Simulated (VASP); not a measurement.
# FeCo (Wairauite) (Pm-3m) in VASP: notebook

The runs below take FeCo (Wairauite) through single point, with PBE.

Program: VASP 6.6.1. These are calculated values, not measurements. Logs are shortened: lines on timing, memory, paths and dates and some standing lists are left out, and cuts for length are marked.

**1. The cell of the first run**

The structure is cubic, space group Pm-3m (No. 221). Conventional cell: a = 2.761 Å, b = 2.761 Å, c = 2.761 Å, α = 90.00°, β = 90.00°, γ = 90.00°. Within 3.2 Å of Fe (site symmetry m-3m) lie 8 Co at 2.39 Å and 6 Fe at 2.76 Å. Within 3.2 Å of Co (site symmetry m-3m) lie 8 Fe at 2.39 Å and 6 Co at 2.76 Å.

**2. Single point, PBE**

The input, INCAR:

```
SYSTEM = FeCo
ALGO = Normal
EDIFF = 1E-6
ENCUT = 600
GGA = PE
GGA_COMPAT = .False.
ISIF = 2
ISMEAR = 0
LASPH = .True.
LCHARG = .False.
LREAL = .False.
LWAVE = .False.
NBANDS = 16
NELM = 120
PREC = Accurate
SIGMA = 0.05
```

The input, KPOINTS:

```
k-points
0
Gamma
  16 16 16
  0 0 0
```

The input, POSCAR:

```
FeCo
1.0
    2.7605023503      0.0000000000      0.0000000000
    0.0000000000      2.7605023503      0.0000000000
    0.0000000000      0.0000000000      2.7605023503
Fe Co
1 1
Direct
    0.5000000000      0.5000000000      0.5000000000
    0.0000000000      0.0000000000      0.0000000000
```

Potentials or basis: VASP PAW PBE potentials, release 64 (Fe, Co).

Started as:

```
$ cat potpaw_PBE.64/Fe/POTCAR potpaw_PBE.64/Co/POTCAR > POTCAR
$ mpirun -np 1 vasp_std > vasp.out
```

OUTCAR:

```text
SYSTEM = FeCo
   EDIFF = 1E-6
   ENCUT = 600
   GGA = PE
   ISIF = 2
   ISMEAR = 0
   LASPH = .True.
   LREAL = .False.
   NELM = 120
   PREC = Accurate

 ion  position               nearest neighbor table
   1  0.500  0.500  0.500-   2 2.39   2 2.39   2 2.39   2 2.39   2 2.39   2 2.39   2 2.39   2 2.39

   2  0.000  0.000  0.000-   1 2.39   1 2.39   1 2.39   1 2.39   1 2.39   1 2.39   1 2.39   1 2.39

  LATTYP: Found a simple cubic cell.
 ALAT       =     2.7605023503

  Lattice vectors:

 A1 = (   2.7605023503,   0.0000000000,   0.0000000000)
 A2 = (   0.0000000000,   2.7605023503,   0.0000000000)
 A3 = (   0.0000000000,   0.0000000000,   2.7605023503)

Analysis of symmetry for initial positions (statically):
=====================================================================
 Subroutine PRICEL returns:
 Original cell was already a primitive cell.

 Routine SETGRP: Setting up the symmetry group for a
 simple cubic supercell.

 Subroutine GETGRP returns: Found 48 space group operations
 (whereof 48 operations were pure point group operations)
 out of a pool of 48 trial point group operations.

The static configuration has the point symmetry O_h .

Analysis of symmetry for dynamics (positions and initial velocities):
=====================================================================
 Subroutine PRICEL returns:
 Original cell was already a primitive cell.

 Routine SETGRP: Setting up the symmetry group for a
 simple cubic supercell.

 Subroutine GETGRP returns: Found 48 space group operations
 (whereof 48 operations were pure point group operations)
 out of a pool of 48 trial point group operations.

The dynamic configuration has the point symmetry O_h .

 Subroutine INISYM returns: Found 48 space group operations
 (whereof 48 operations are pure point group operations),
 and found     1 'primitive' translations

----------------------------------------------------------------------------------------

                                     Primitive cell

  volume of cell :      21.0361

  direct lattice vectors                    reciprocal lattice vectors
     2.760502350  0.000000000  0.000000000     0.362252907  0.000000000  0.000000000
     0.000000000  2.760502350  0.000000000     0.000000000  0.362252907  0.000000000
     0.000000000  0.000000000  2.760502350     0.000000000  0.000000000  0.362252907

  length of vectors
     2.760502350  2.760502350  2.760502350     0.362252907  0.362252907  0.362252907

  position of ions in fractional coordinates (direct lattice)
     0.500000000  0.500000000  0.500000000
     0.000000000  0.000000000  0.000000000

  ion indices of the primitive-cell ions
   primitive index   ion index
                 1           1
                 2           2

----------------------------------------------------------------------------------------

 KPOINTS: k-points

Automatic generation of k-mesh.
 Grid dimensions read from file:
 generate k-points for:   16   16   16

 Generating k-lattice:

  Cartesian coordinates                     Fractional coordinates (reciprocal lattice)
     0.022640807  0.000000000  0.000000000     0.062500000  0.000000000  0.000000000
     0.000000000  0.022640807  0.000000000     0.000000000  0.062500000  0.000000000
     0.000000000  0.000000000  0.022640807     0.000000000  0.000000000  0.062500000

  Length of vectors
     0.022640807  0.022640807  0.022640807

  Shift w.r.t. Gamma in fractional coordinates (k-lattice)
     0.000000000  0.000000000  0.000000000

 Subroutine IBZKPT returns following result:
 ===========================================

 Found    165 irreducible k-points:

 Following reciprocal coordinates:
            Coordinates               Weight
  0.000000  0.000000  0.000000      1.000000
  0.062500  0.000000  0.000000      6.000000
  0.125000  0.000000  0.000000      6.000000
  0.187500  0.000000  0.000000      6.000000
  0.250000  0.000000  0.000000      6.000000
  0.312500  0.000000  0.000000      6.000000
[... 16 lines left out ...]
  0.437500  0.125000  0.000000     24.000000
  0.500000  0.125000  0.000000     12.000000
 [... further k-points ...]
   k-points           NKPTS =    165   k-points in BZ     NKDIM =    165   number of bands    NBANDS=     16
   number of dos      NEDOS =    301   number of ions     NIONS =      2
   total plane-waves  NPLWV =  13824
   dimension x,y,z NGX =    24 NGY =   24 NGZ =   24
   dimension x,y,z NGXF=    48 NGYF=   48 NGZF=   48
   ions per type =               1   1
   NGX,Y,Z   is equivalent  to a cutoff of  14.45, 14.45, 14.45 a.u.
   NGXF,Y,Z  is equivalent  to a cutoff of  28.91, 28.91, 28.91 a.u.
 SYSTEM =  FeCo
   PREC   = accura    normal or accurate (medium, high low for compatibility)
   ISTART =      0    job   : 0-new  1-cont  2-samecut
   ICHARG =      2    charge: 1-file 2-atom 10-const
   ISPIN  =      1    spin polarized calculation?
   LNONCOLLINEAR =      F non collinear calculations
   LSORBIT =      F    spin-orbit coupling
   LASPH  =      T    aspherical Exc in radial PAW
   ENCUT  =  600.0 eV  44.10 Ry    6.64 a.u.   5.51  5.51  5.51*2*pi/ulx,y,z
   NELM   =    120;   NELMIN=  2; NELMDL= -5     # of ELM steps
   EDIFF  = 0.1E-05   stopping-criterion for ELM
   LREAL  =      F    real-space projection
   EDIFFG = 0.1E-04   stopping-criterion for IOM
   NSW    =      0    number of steps for IOM
   IBRION =     -1    ionic relax: 0-MD 1-quasi-New 2-CG
   NFREE  =      0    steps in history (QN), initial steepest desc. (CG)
   ISIF   =      2    stress and relaxation
   ISYM   =      2    0-nonsym 1-usesym 2-fastsym
   POTIM  = 0.5000    time-step for ionic-motion
   TEBEG  =    0.0;   TEEND  =   0.0 temperature during run
   PSTRESS=    0.0 pullay stress
   NELECT =      17.0000    total number of electrons
   NUPDOWN=      -1.0000    fix difference up-down
   EMIN   =  10.00;   EMAX   =-10.00  energy-range for DOS
   EFERMI =   0.00;   METHOD = LEGACY
   ISMEAR =     0;   SIGMA  =   0.05  broadening in eV -4-tet -1-fermi 0-gaus
   EFERMI_NEDOS =   21; number of points for ismear=-14 and -15
   IALGO  =     38    algorithm
   IMIX   =      4    mixing-type and parameters
     AMIX     =   0.40;   BMIX     =  1.00
     AMIX_MAG =   1.60;   BMIX_MAG =  1.00
  volume/ion in A,a.u.               =      10.52        70.98
  Fermi-wavevector in a.u.,A,eV,Ry     =   1.524882  2.881610 31.637169  2.325266
  Thomas-Fermi vector in A             =   2.633129
   LORBIT       =      0    0 simple, 1 ext, 2 COOP (PROOUT), +10 PAW based schemes
   GGA     = PE    functional components
   LHFCALC =     F    Hartree Fock is set to
   AEXX    =    0.0000 exact exchange contribution
   IVDW    =     0    specifies the selected vdW correction
   LEPSILON=     F    determine dielectric tensor
   LRPA    =     F    only Hartree local field effects (RPA)
 non-spin polarized calculation
 Gauss-broadening in eV      SIGMA  =   0.05
  energy-cutoff  :      600.00
  volume of cell :       21.04
 maximum number of plane-waves:       739
 NGX is ok and might be reduce to    24
   NGX = 11   NGY = 11   NGZ = 11

 number of electron      17.0000001 magnetization

 Free energy of the ion-electron system (eV)
  ---------------------------------------------------
  ext. energy  EPLUGINS =         0.00000000
  ---------------------------------------------------
  free energy    TOTEN  =       -14.32728043 eV

  energy without entropy =      -14.31714594  energy(sigma->0) =      -14.32221319

 E-fermi :   8.5924     XC(G=0): -13.6008

 val. band max:        8.5921104091   @ k =   0.5000   0.3750   0.1875
 cond. band min:       8.5925409070   @ k =   0.5000   0.4375   0.1250
 fundamental gap:      0.0004304978
 Fermi energy:         8.5923585647

 k-point     1 :       0.0000    0.0000    0.0000
  band No.  band energies     occupation
      1      -0.2864      2.00000
      2       4.1488      2.00000
      3       4.1488      2.00000
      4       6.7959      2.00000
      5       6.7959      2.00000
      6       6.7959      2.00000
[... 8 lines left out ...]
     15      25.2777      0.00000
     16      25.2777      0.00000

 k-point     2 :       0.0625    0.0000    0.0000
  band No.  band energies     occupation
      1      -0.2009      2.00000
      2       4.1848      2.00000
      3       4.1878      2.00000
      4       6.7939      2.00000
      5       6.7939      2.00000
      6       6.8196      2.00000
[... 8 lines left out ...]
     15      25.2986      0.00000
     16      25.7220      0.00000

 k-point     3 :       0.1250    0.0000    0.0000
  band No.  band energies     occupation
      1       0.0530      2.00000
      2       4.2856      2.00000
      3       4.3036      2.00000
      4       6.7902      2.00000
      5       6.7902      2.00000
      6       6.8897      2.00000
[... 8 lines left out ...]
     15      25.3627      0.00000
     16      26.5612      0.00000

 k-point     4 :       0.1875    0.0000    0.0000
  band No.  band energies     occupation
      1       0.4665      2.00000
      2       4.4291      2.00000
      3       4.4927      2.00000
      4       6.7912      2.00000
      5       6.7912      2.00000
      6       7.0038      2.00000
[... 8 lines left out ...]
     15      25.4737      0.00000
     16      27.2313      0.00000
[... 324 lines left out ...]
 k-point    22 :       0.3750    0.1250    0.0000
  band No.  band energies     occupation
      1       2.6737      2.00000
      2       4.7167      2.00000
      3       5.4706      2.00000
      4       6.5264      2.00000
      5       6.5871      2.00000
      6       7.2373      2.00000
[... 8 lines left out ...]
     15      25.7915      0.00000
     16      27.0172      0.00000

 k-point    23 :       0.4375    0.1250    0.0000
  band No.  band energies     occupation
      1       3.3805      2.00000
      2       4.4656      2.00000
      3       5.8049      2.00000
      4       6.4164      2.00000
      5       6.6176      2.00000
      6       6.9871      2.00000
[... 8 lines left out ...]
     15      25.5652      0.00000
     16      27.4571      0.00000

 k-point    24 :       0.5000    0.1250    0.0000
  band No.  band energies     occupation
      1       3.9694      2.00000
      2       4.0408      2.00000
      3       6.0785      2.00000
      4       6.1955      2.00000
      5       6.7268      2.00000
      6       6.8220      2.00000
[... 8 lines left out ...]
     15      26.8538      0.00000
     16      27.1484      0.00000

 [... further k-points ...]

------------------------ aborting loop because EDIFF is reached ----------------------------------------

  FORCE on cell =-STRESS in cart. coord.  units (eV):
  Direction    XX          YY          ZZ          XY          YZ          ZX
  --------------------------------------------------------------------------------------
  -------------------------------------------------------------------------------------
  Total       -0.1008331     -0.1008331     -0.1008331      0.0000000      0.0000000     -0.0000000
  in kB       -7.6797881     -7.6797881     -7.6797881      0.0000000      0.0000000     -0.0000000
  external PRESSURE =      -7.6797881 kB  Pullay stress =       0.0000000 kB

 VOLUME and BASIS-vectors are now :
 -----------------------------------------------------------------------------
  energy-cutoff  :      600.00
  volume of cell :       21.04
      direct lattice vectors                 reciprocal lattice vectors
     2.760502350  0.000000000  0.000000000     0.362252907  0.000000000  0.000000000
     0.000000000  2.760502350  0.000000000     0.000000000  0.362252907  0.000000000
     0.000000000  0.000000000  2.760502350     0.000000000  0.000000000  0.362252907

 POSITION                                       TOTAL-FORCE (eV/Angst)
 -----------------------------------------------------------------------------------
      1.38025      1.38025      1.38025         0.000000      0.000000      0.000000
      0.00000      0.00000      0.00000         0.000000      0.000000      0.000000
 -----------------------------------------------------------------------------------
    total drift:                                0.000000      0.000000     -0.000000

  FREE ENERGIE OF THE ION-ELECTRON SYSTEM (eV)
  ---------------------------------------------------
  free  energy   TOTEN  =       -14.3272804346 eV

  energy  without entropy=      -14.3171459367  energy(sigma->0) =      -14.32221319
```

Run time: 96 s. Hardware: 1 thread of Intel Xeon 8259CL, shared host; peak memory 0.2 GiB.

Results:

```yaml
Free_energy: -14.3273 eV
Pressure: -0.8 GPa
```

Levels at points of the mesh, in eV from the Fermi level:
```csv
k point,band 4,band 5,band 6,band 7,band 8,band 9,band 10,band 11,band 12,band 13
"(0.00, 0.00, 0.00)",-1.80,-1.80,-1.80,-0.14,-0.14,0.87,0.87,0.87,10.47,10.47
"(0.50, 0.00, 0.00)",-2.24,-1.49,-1.49,-1.18,-1.18,-0.72,-0.26,0.77,1.33,17.99
"(0.50, 0.50, 0.00)",-3.00,-0.26,-0.16,-0.08,0.35,0.48,0.48,1.15,1.15,8.10
"(0.50, 0.50, 0.50)",-2.92,-2.92,-2.92,-0.12,-0.12,0.39,0.39,9.20,9.20,9.20
```

Caveat: the run has no spin polarisation. Spin polarisation is off, so any magnetic state and its effect on volume and gap are missing.

**3. Single point, PBE (volume scaled by 1.020)**

The input, INCAR:

```
SYSTEM = FeCo
PREC = Accurate ; ENCUT = 600
EDIFF = 1E-6 ; ISMEAR = 0
SIGMA = 0.05 ; LREAL = .False.
LASPH = .True. ; NELM = 120
ALGO = Normal ; ISIF = 2
LWAVE = .False. ; LCHARG = .False.
GGA = PE ; NBANDS = 16
GGA_COMPAT = .False.
```

The input, KPOINTS:

```
Automatic mesh
0
Gamma
  16 16 16
  0 0 0
```

The input, POSCAR:

```
FeCo
1.0
    2.7787843556      0.0000000000      0.0000000000
    0.0000000000      2.7787843556      0.0000000000
    0.0000000000      0.0000000000      2.7787843556
Fe Co
1 1
Direct
    0.5000000000      0.5000000000      0.5000000000
    0.0000000000      0.0000000000      0.0000000000
```

Potentials or basis: VASP PAW PBE potentials, release 64 (Fe, Co).

Started as:

```
$ cat potpaw_PBE.64/Fe/POTCAR potpaw_PBE.64/Co/POTCAR > POTCAR
$ mpirun -np 1 vasp_std > vasp.out
```

Wall time 94 s (1 thread of Intel Xeon 8259CL, shared host); peak memory 0.2 GiB.

Results (log left out):

```yaml
Free_energy: -14.3191 eV
Pressure: -5.5 GPa
```

Levels at points of the mesh, in eV from the Fermi level:
| k point | band 5 | band 6 | band 7 | band 8 | band 9 | band 10 | band 11 | band 12 |
| --- | --- | --- | --- | --- | --- | --- | --- | --- |
| (0.00, 0.00, 0.00) | -1.75 | -1.75 | -0.13 | -0.13 | 0.85 | 0.85 | 0.85 | 10.32 |
| (0.50, 0.00, 0.00) | -1.45 | -1.45 | -1.14 | -1.14 | -0.70 | -0.25 | 0.75 | 1.29 |
| (0.50, 0.50, 0.00) | -0.25 | -0.16 | -0.08 | 0.33 | 0.49 | 0.49 | 1.12 | 1.12 |
| (0.50, 0.50, 0.50) | -2.84 | -2.84 | -0.12 | -0.12 | 0.38 | 0.38 | 9.06 | 9.06 |

Caveat: the run has no spin polarisation.

(Continued in part 2 of 2.)
